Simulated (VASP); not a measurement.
A run of VASP 6.6.1 is set up as follows.

INCAR

```
  PREC = Accurate
  ENCUT = 400
  EDIFF = 1E-6
  ISMEAR = 0
  SIGMA = 0.05
  LREAL = False
  LASPH = True
  NELM = 120
  ALGO = Normal
  ISIF = 2
  LWAVE = False
  LCHARG = False
  LDIPOL = True
  IDIPOL = 3
  DIPOL = 0.5 0.5 0.280
  GGA = PE
  IVDW = 12
  NBANDS = 24
  GGA_COMPAT = False
  NELMDL = -8
```

Contents of KPOINTS:

```
Automatic mesh
0
Gamma
  6 6 1
```

Contents of POSCAR:

```
InAsCl2
1.0
    4.3353549857      0.0000000000      0.0000000000
   -2.1676774929      3.7545275520      0.0000000000
    0.0000000000      0.0000000000     18.6695325716
In As Cl
1 1 2
Direct
    0.3333333333      0.6666666667      0.2501151303
    0.6666666667      0.3333333333      0.2142528199
    0.1593433996      0.8406566004      0.3272461455
    0.5073232671      0.4926767329      0.3272461455
```

Potentials or basis: VASP PAW PBE potentials, release 64 (In_d, As, Cl).

Launch:

```bash
$ cat potpaw_PBE.64/In_d/POTCAR potpaw_PBE.64/As/POTCAR potpaw_PBE.64/Cl/POTCAR > POTCAR
$ mpirun -np 1 vasp_std > vasp.out
```

Problem. Predict the largest force.

Solution. 18.179 eV/Å.

Problem. What does it give for the dispersion energy per atom?

Solution. -0.205 eV.

Forces in eV/Å, atoms in the order of the input:
```
In   -1.081   0.624 -18.137
As    0.453  -0.262  -1.735
Cl   -6.532   3.771  11.097
Cl    7.160  -4.134   8.774
```

The PBE+D3(BJ) single point behind this (4 atoms in its input) took 4.6 min (wall time) on one MPI rank of Intel Xeon 8481C. The host was shared with other jobs.
